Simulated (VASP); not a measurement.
# WS2 in VASP: single point with PBEsol+D4

Aim: the single point of WS2 with PBEsol+D4.

Everything below comes from runs of VASP 6.6.1. Logs are shortened: lines on timing, memory, paths and dates and some standing lists are left out, and cuts for length are marked.

## 1. The cell of the first run

The cell holds a slab with vacuum, 9 atoms: a = 5.423 Å, b = 5.423 Å, c = 32.462 Å, α = 90.00°, β = 90.00°, γ = 120.00°.

## 2. Single point, PBEsol+D4

Contents of INCAR:

```
SYSTEM = WS2
PREC = Accurate
ENCUT = 400
EDIFF = 1E-6
ISMEAR = 0
SIGMA = 0.04
LREAL = .FALSE.
LASPH = .TRUE.
NELM = 120
ALGO = Normal
ISIF = 2
LWAVE = .FALSE.
LCHARG = .FALSE.
LDIPOL = .TRUE.
IDIPOL = 3
DIPOL = 0.5 0.5 0.589
GGA = PS
IVDW = 13
NBANDS = 49
GGA_COMPAT = .FALSE.
NELMDL = -8
```

Contents of KPOINTS:

```
regular mesh
0
G
  9 9 1
  0 0 0
```

Contents of POSCAR:

```
WS2
1.0
    0.0000000285      5.4225970873      0.0000000000
   -4.6961068464     -2.7112985190      0.0000000000
    0.0000000000      0.0000000000     32.4619827856
S W
6 3
Direct
    0.5000000000      0.5000000000      0.5375014113
    0.1666666667      0.8333333333      0.5379240915
    0.8333333333      0.1666666667      0.5436204523
    0.5000000000      0.5000000000      0.6384105163
    0.1666666667      0.8333333333      0.6381476057
    0.8333333333      0.1666666667      0.6377400139
    0.8321745177      0.8276578123      0.5900652155
    0.4954832946      0.1678254823      0.5900652155
    0.1723421877      0.5045167054      0.5900652155
```

Potentials or basis: VASP PAW PBE potentials, release 64 (S, W_sv).

The run is started by

```console
$ cat potpaw_PBE.64/S/POTCAR potpaw_PBE.64/W_sv/POTCAR > POTCAR
$ mpirun -np 1 vasp_std > vasp.out
```

OUTCAR:

```text
SYSTEM = WS2
   PREC = Accurate
   ENCUT = 400
   EDIFF = 1E-6
   ISMEAR = 0
   LREAL = .FALSE.
   LASPH = .TRUE.
   NELM = 120
   ISIF = 2
   GGA = PS
   IVDW = 13
   NELMDL = -8

 ion  position               nearest neighbor table
   1  0.500  0.500  0.538-   9 2.47   7 2.47   8 2.47
   2  0.167  0.833  0.538-   9 2.47   8 2.47   7 2.47
   3  0.833  0.167  0.544-   8 2.38   9 2.38   7 2.38
   4  0.500  0.500  0.638-   9 2.38   7 2.38   8 2.38
   5  0.167  0.833  0.638-   9 2.38   8 2.38   7 2.38
   6  0.833  0.167  0.638-   8 2.40   9 2.40   7 2.40
   7  0.832  0.828  0.590-   3 2.38   4 2.38   5 2.38   6 2.40   2 2.47   1 2.47   9 3.10   8 3.10
                             8 3.12   9 3.12   8 3.18   9 3.18
   8  0.495  0.168  0.590-   3 2.38   4 2.38   5 2.38   6 2.40   2 2.47   1 2.47   9 3.10   7 3.10
                             7 3.12   9 3.12   9 3.18   7 3.18
   9  0.172  0.505  0.590-   3 2.38   4 2.38   5 2.38   6 2.40   2 2.47   1 2.47   7 3.10   8 3.10
                             7 3.12   8 3.12   8 3.18   7 3.18

  LATTYP: Found a hexagonal cell.
 ALAT       =     5.4225970873
 C/A-ratio  =     5.9864272161

  Lattice vectors:

 A1 = (   0.0000000285,   5.4225970873,   0.0000000000)
 A2 = (  -4.6961068464,  -2.7112985190,   0.0000000000)
 A3 = (   0.0000000000,   0.0000000000,  32.4619827856)

Analysis of symmetry for initial positions (statically):
=====================================================================
 Subroutine PRICEL returns:
 Original cell was already a primitive cell.

 Routine SETGRP: Setting up the symmetry group for a
 hexagonal supercell.

 Subroutine GETGRP returns: Found  3 space group operations
 (whereof  1 operations were pure point group operations)
 out of a pool of 24 trial point group operations.

The static configuration has the point symmetry C_1 .
 The point group associated with its full space group is C_3 .

Analysis of symmetry for dynamics (positions and initial velocities):
=====================================================================
 Subroutine PRICEL returns:
 Original cell was already a primitive cell.

 Routine SETGRP: Setting up the symmetry group for a
 hexagonal supercell.

 Subroutine GETGRP returns: Found  3 space group operations
 (whereof  1 operations were pure point group operations)
 out of a pool of 24 trial point group operations.

The dynamic configuration has the point symmetry C_1 .
 The point group associated with its full space group is C_3 .

 Subroutine INISYM returns: Found  3 space group operations
 (whereof  1 operations are pure point group operations),
 and found     1 'primitive' translations

----------------------------------------------------------------------------------------

                                     Primitive cell

  volume of cell :     826.6475

  direct lattice vectors                    reciprocal lattice vectors
     0.000000029  5.422597087  0.000000000    -0.106471171  0.184413481  0.000000000
    -4.696106846 -2.711298519  0.000000000    -0.212942345  0.000000001  0.000000000
     0.000000000  0.000000000 32.461982786     0.000000000  0.000000000  0.030805266

  length of vectors
     5.422597087  5.422597087 32.461982786     0.212942345  0.212942345  0.030805266

  position of ions in fractional coordinates (direct lattice)
     0.500000000  0.500000000  0.537501411
     0.166666667  0.833333333  0.537924092
     0.833333333  0.166666667  0.543620452
     0.500000000  0.500000000  0.638410516
     0.166666667  0.833333333  0.638147606
     0.833333333  0.166666667  0.637740014
     0.832174518  0.827657812  0.590065215
     0.495483295  0.167825482  0.590065215
     0.172342188  0.504516705  0.590065215

  ion indices of the primitive-cell ions
   primitive index   ion index
                 1           1
                 2           2
                 3           3
                 4           4
                 5           5
                 6           6
                 7           7
                 8           8
                 9           9

----------------------------------------------------------------------------------------

 KPOINTS: regular mesh

Automatic generation of k-mesh.
 Grid dimensions read from file:
 generate k-points for:    9    9    1

 Generating k-lattice:

  Cartesian coordinates                     Fractional coordinates (reciprocal lattice)
    -0.011830130  0.020490387  0.000000000     0.111111111  0.000000000  0.000000000
    -0.023660261  0.000000000  0.000000000    -0.000000000  0.111111111  0.000000000
     0.000000000  0.000000000  0.030805266     0.000000000  0.000000000  1.000000000

  Length of vectors
     0.023660261  0.023660261  0.030805266

  Shift w.r.t. Gamma in fractional coordinates (k-lattice)
     0.000000000  0.000000000  0.000000000

 Subroutine IBZKPT returns following result:
 ===========================================

 Found     15 irreducible k-points:

 Following reciprocal coordinates:
            Coordinates               Weight
  0.000000  0.000000  0.000000      1.000000
  0.111111 -0.000000  0.000000      6.000000
  0.222222  0.000000  0.000000      6.000000
  0.333333  0.000000  0.000000      6.000000
  0.444444  0.000000  0.000000      6.000000
  0.111111  0.111111  0.000000      6.000000
  0.222222  0.111111  0.000000      6.000000
 -0.222222  0.333333  0.000000      6.000000
  0.333333  0.111111  0.000000      6.000000
 -0.333333  0.444444  0.000000      6.000000
  0.444444  0.111111  0.000000      6.000000
  0.222222  0.222222  0.000000      6.000000
  0.333333  0.222222  0.000000      6.000000
 -0.333333 -0.444444  0.000000      6.000000
  0.333333  0.333333  0.000000      2.000000
   k-points           NKPTS =     15   k-points in BZ     NKDIM =     15   number of bands    NBANDS=     49
   number of dos      NEDOS =    301   number of ions     NIONS =      9
   total plane-waves  NPLWV = 279936
   dimension x,y,z NGX =    36 NGY =   36 NGZ =  216
   dimension x,y,z NGXF=    72 NGYF=   72 NGZF=  432
   ions per type =               6   3
   NGX,Y,Z   is equivalent  to a cutoff of  11.04, 11.04, 11.06 a.u.
   NGXF,Y,Z  is equivalent  to a cutoff of  22.07, 22.07, 22.12 a.u.
 SYSTEM =  WS2
   PREC   = accura    normal or accurate (medium, high low for compatibility)
   ISTART =      0    job   : 0-new  1-cont  2-samecut
   ICHARG =      2    charge: 1-file 2-atom 10-const
   ISPIN  =      1    spin polarized calculation?
   LNONCOLLINEAR =      F non collinear calculations
   LSORBIT =      F    spin-orbit coupling
   LASPH  =      T    aspherical Exc in radial PAW
   ENCUT  =  400.0 eV  29.40 Ry    5.42 a.u.   8.84  8.84 52.94*2*pi/ulx,y,z
   NELM   =    120;   NELMIN=  2; NELMDL= -8     # of ELM steps
   EDIFF  = 0.1E-05   stopping-criterion for ELM
   LREAL  =      F    real-space projection
[... 7 lines left out ...]
   TEBEG  =    0.0;   TEEND  =   0.0 temperature during run
   PSTRESS=    0.0 pullay stress
   NELECT =      78.0000    total number of electrons
   NUPDOWN=      -1.0000    fix difference up-down
   EMIN   =  10.00;   EMAX   =-10.00  energy-range for DOS
   EFERMI =   0.00;   METHOD = LEGACY
   ISMEAR =     0;   SIGMA  =   0.04  broadening in eV -4-tet -1-fermi 0-gaus
   EFERMI_NEDOS =   21; number of points for ismear=-14 and -15
   IALGO  =     38    algorithm
   IMIX   =      4    mixing-type and parameters
     AMIX     =   0.40;   BMIX     =  1.00
     AMIX_MAG =   1.60;   BMIX_MAG =  1.00
  volume/ion in A,a.u.               =      91.85       619.83
  Fermi-wavevector in a.u.,A,eV,Ry     =   0.745303  1.408419  7.557719  0.555477
  Thomas-Fermi vector in A             =   1.840858
   LORBIT       =      0    0 simple, 1 ext, 2 COOP (PROOUT), +10 PAW based schemes
   GGA     = PS    functional components
   LHFCALC =     F    Hartree Fock is set to
   AEXX    =    0.0000 exact exchange contribution
   IVDW    =    13    specifies the selected vdW correction
   LEPSILON=     F    determine dielectric tensor
   LRPA    =     F    only Hartree local field effects (RPA)
 non-spin polarized calculation
 Gauss-broadening in eV      SIGMA  =   0.04
  energy-cutoff  :      400.00
  volume of cell :      826.65
 maximum number of plane-waves:     15052
   NGX = 17   NGY = 17   NGZ =105

 dipolmoment           0.000000      0.000000     -0.000198 electrons x Angstroem

 number of electron      78.0000000 magnetization

 dipolmoment           0.000000      0.000000      0.003613 electrons x Angstroem

 Free energy of the ion-electron system (eV)
  ---------------------------------------------------
  ext. energy  EPLUGINS =         0.00000000
  ---------------------------------------------------
  free energy    TOTEN  =       -75.48997393 eV

  energy without entropy =      -75.48997393  energy(sigma->0) =      -75.48997393

 E-fermi :  -2.8704     XC(G=0):  -2.4480

 val. band max:       -3.2814156583   @ k =   0.0000   0.0000   0.0000
 cond. band min:      -1.3991391855   @ k =   0.4444   0.0000   0.0000
 fundamental gap:      1.8822764728
 Fermi energy:        -2.8704245339

 k-point     1 :       0.0000    0.0000    0.0000
  band No.  band energies     occupation
      1     -77.1890      2.00000
      2     -77.1649      2.00000
      3     -77.1649      2.00000
      4     -41.5541      2.00000
      5     -41.5338      2.00000
      6     -41.5086      2.00000
[... 41 lines left out ...]
     48       0.5014      0.00000
     49       1.0644      0.00000

 k-point     2 :       0.1111   -0.0000    0.0000
  band No.  band energies     occupation
      1     -77.1882      2.00000
      2     -77.1654      2.00000
      3     -77.1652      2.00000
      4     -41.5757      2.00000
      5     -41.5612      2.00000
      6     -41.4782      2.00000
[... 41 lines left out ...]
     48       0.4427      0.00000
     49       0.8835      0.00000

 k-point     3 :       0.2222    0.0000    0.0000
  band No.  band energies     occupation
      1     -77.1857      2.00000
      2     -77.1670      2.00000
      3     -77.1661      2.00000
      4     -41.6058      2.00000
      5     -41.5733      2.00000
      6     -41.4566      2.00000
[... 41 lines left out ...]
     48       0.3636      0.00000
     49       0.5456      0.00000

 k-point     4 :       0.3333    0.0000    0.0000
  band No.  band energies     occupation
      1     -77.1822      2.00000
      2     -77.1697      2.00000
      3     -77.1669      2.00000
      4     -41.6299      2.00000
      5     -41.5557      2.00000
      6     -41.4441      2.00000
[... 509 lines left out ...]
     48       0.6155      0.00000
     49       1.0852      0.00000

 k-point    14 :      -0.3333   -0.4444    0.0000
  band No.  band energies     occupation
      1     -77.1766      2.00000
      2     -77.1725      2.00000
      3     -77.1697      2.00000
      4     -41.5988      2.00000
      5     -41.5478      2.00000
      6     -41.4863      2.00000
[... 41 lines left out ...]
     48       0.6128      0.00000
     49       1.0877      0.00000

 k-point    15 :       0.3333    0.3333    0.0000
  band No.  band energies     occupation
      1     -77.1740      2.00000
      2     -77.1734      2.00000
      3     -77.1714      2.00000
      4     -41.5531      2.00000
      5     -41.5469      2.00000
      6     -41.5460      2.00000
[... 41 lines left out ...]
     48       0.4365      0.00000
     49       1.2234      0.00000

------------------------ aborting loop because EDIFF is reached ----------------------------------------

 vacuum level on the upper side and lower side of the slab       (xc-potential included)         0.002        -0.022

  DFT-D4 for vdW energy calculation

  Edisp (eV):   -1.56798

  FORCE on cell =-STRESS in cart. coord.  units (eV):
  Direction    XX          YY          ZZ          XY          YZ          ZX
  --------------------------------------------------------------------------------------
  -------------------------------------------------------------------------------------
  Total      -1.34578    -1.34578    -4.72264    -0.00000     0.00000    -0.00000
  in kB      -2.60833    -2.60833    -9.15324    -0.00000     0.00000    -0.00000
  external pressure =       -4.79 kB  Pullay stress =        0.00 kB

 VOLUME and BASIS-vectors are now :
 -----------------------------------------------------------------------------
  energy-cutoff  :      400.00
  volume of cell :      826.65
      direct lattice vectors                 reciprocal lattice vectors
     0.000000029  5.422597087  0.000000000    -0.106471171  0.184413481  0.000000000
    -4.696106846 -2.711298519  0.000000000    -0.212942345  0.000000001  0.000000000
     0.000000000  0.000000000 32.461982786     0.000000000  0.000000000  0.030805266

 POSITION                                       TOTAL-FORCE (eV/Angst)
 -----------------------------------------------------------------------------------
     -2.34805      1.35565     17.44836         0.000000      0.000000      1.823488
     -3.91342     -1.35565     17.46208         0.000000      0.000000      1.725071
     -0.78268      4.06695     17.64700         0.000000      0.000000     -0.468793
     -2.34805      1.35565     20.72407        -0.000000      0.000000      0.124599
     -3.91342     -1.35565     20.71554         0.000000      0.000000      0.151165
     -0.78268      4.06695     20.70231        -0.000000      0.000000      0.154496
     -3.88677      2.26852     19.15469         0.036730      0.100704     -1.170008
     -0.78813      2.23178     19.15469         0.068847     -0.082161     -1.170008
     -2.36926     -0.43335     19.15469        -0.105578     -0.018543     -1.170008
 -----------------------------------------------------------------------------------
    total drift:                                0.000003     -0.000002     -0.000262

  FREE ENERGIE OF THE ION-ELECTRON SYSTEM (eV)
  ---------------------------------------------------
  free  energy   TOTEN  =       -77.0579517847 eV

  energy  without entropy=      -77.0579517847  energy(sigma->0) =      -77.05795178

 vacuum level on the upper side and lower side of the slab         2.401         2.376
```

Run time: 17 min. Hardware: 1 thread of Intel Xeon 8259CL, shared host; peak memory 0.75 GiB.

What came out:

```yaml
Free_energy: -77.0580 eV
Largest_force: 1.823 eV/Å
Band_gap_on_the_k_mesh: 1.88 eV
Dispersion_energy_per_atom: -0.174 eV
```

Forces on the atoms (eV/Å):
```
S    0.000  0.000  1.823
S    0.000  0.000  1.725
S    0.000  0.000 -0.469
S    0.000  0.000  0.125
S    0.000  0.000  0.151
S    0.000  0.000  0.154
W    0.037  0.101 -1.170
W    0.069 -0.082 -1.170
W   -0.106 -0.019 -1.170
```

Caveat: the PAW data sets were made with another functional, which shifts forces and pressure a little; spin-orbit coupling is left out, which moves the levels of the heavy elements.
